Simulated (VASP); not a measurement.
Wanted: the native input for a VASP 6.6.1 run.

```yaml
Task: single point
Functional: PBE
Potentials_or_basis: VASP PAW PBE potentials, release 64 (Co, Si)
Cutoff: 520 eV
k_mesh: 2 × 2 × 2
Occupations: fermi-dirac, width 0.24 eV
Spin: no spin polarisation
Dipole_correction: no
Further_INCAR_settings: ALGO = Normal; EDIFF = 1e-06; NBANDS = 46
```

The structure of CoSi2 lies in POSCAR:

```
CoSi2
1.0
    5.6114250000      0.0000000000      0.0000000000
    0.0000000000      5.6114250000      0.0000000000
    0.0000000000      0.0000000000      5.6114250000
Co Si
4 8
Direct
   -0.0091420628      0.1753387063     -0.0359445239
    0.5328058381      0.6822509434     -0.0060768878
    0.4750130314      0.2013035904      0.5111714048
   -0.0313289405      0.6452015308      0.4996769983
    0.2304762159      0.3829152132      0.2546233800
    0.7668462111      0.9765968537      0.7429307172
    0.8029867636      0.9445194402      0.2133504413
    0.2250052349      0.4612375644      0.7830631257
    0.7201201121      0.4193408983      0.7367825463
    0.2364818206      0.9363575206      0.2345215342
    0.2335592118      0.9486895040      0.7291908918
    0.7379587182      0.4252039366      0.2404558557
```

These files were run (other wordings do the same):

INCAR

```
SYSTEM = CoSi2
PREC = Accurate
ENCUT = 520
EDIFF = 1E-6
ISMEAR = -1
SIGMA = 0.24
LREAL = .FALSE.
LASPH = .TRUE.
NELM = 80
ALGO = Normal
ISIF = 2
LWAVE = .FALSE.
LCHARG = .FALSE.
GGA = PE
NBANDS = 46
```

KPOINTS

```
Automatic mesh
0
G
  2 2 2
  0 0 0
```

Potentials or basis: VASP PAW PBE potentials, release 64 (Co, Si).

The run is started by

```console
$ cat potpaw_PBE.64/Co/POTCAR potpaw_PBE.64/Si/POTCAR > POTCAR
$ mpirun -np 1 vasp_std > vasp.out
```

It gave:

```
Pressure               : -8.7 GPa
Largest force          : 2.991 eV/Å
Band gap on the k mesh : zero (bands 34 and 35 overlap by 0.13 eV)
```

Caveat: the k points lie up to 0.56 Å⁻¹ apart; the run has no spin polarisation; forces of over 1 eV/Å act on the atoms, so gaps and moduli don't describe the material at rest.

Run time: 98 s on 1 thread of AMD EPYC 7R43 64-Core Processor (Zen 3), with other jobs on the host, peak memory 0.23 GiB.
